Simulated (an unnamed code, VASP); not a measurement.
CsPbCl3 in VASP and in the unnamed code

```
CELL_PARAMETERS angstrom
5.88488 -1.17698 -1.17698
-1.17698 5.88488 -1.17698
-1.17698 -1.17698 5.88488
ATOMIC_POSITIONS crystal
Cs 0.00000 0.00000 0.00000
Pb 0.50000 0.50000 0.50000
Cl 0.00000 0.50000 0.50000
Cl 0.50000 0.00000 0.50000
Cl 0.50000 0.50000 0.00000
```

Alike in both runs: task single point; functional PBE; k mesh 6 × 6 × 6; occupations gaussian, width 0.05 eV; no spin polarisation.

|  | VASP | unnamed code |
| --- | --- | --- |
| version | VASP 6.6.1 | unnamed code |
| potentials or method | VASP PAW PBE potentials, release 64 (Cs_sv, Pb_d, Cl) | scalar-relativistic, plane waves, PAW |
| plane-wave cutoff (eV) | 520 | 420 |
| valence electrons in the cell | 44 | 44 |

|  | VASP | unnamed code | unnamed code less VASP |
| --- | --- | --- | --- |
| gap on the k mesh at the Fermi level (eV) | 0.36 | 0.37 | +0.012 |
| least direct gap on the mesh (eV) | 0.36 | 0.37 | +0.012 |
| pressure (GPa) | 1.0 | 1.0 | +0.01 |
| traceless stress, the component that is largest in VASP (GPa) | 5.19 | 5.16 | -0.024 |

Neither program's run includes spin-orbit coupling.

How long it took:

- unnamed code: 12 s of wall time on 1 thread of an Arm Neoverse V1, started by `dft run input.yaml --threads 1 --pin off --max-ram 2560MiB --backend cpu --events-out ev --progress --plain --runs-dir out`.

Each time is that of a single run on a host shared with other jobs, which can slow it. A run may also have computed things that aren't shown. The unnamed code was a development build.
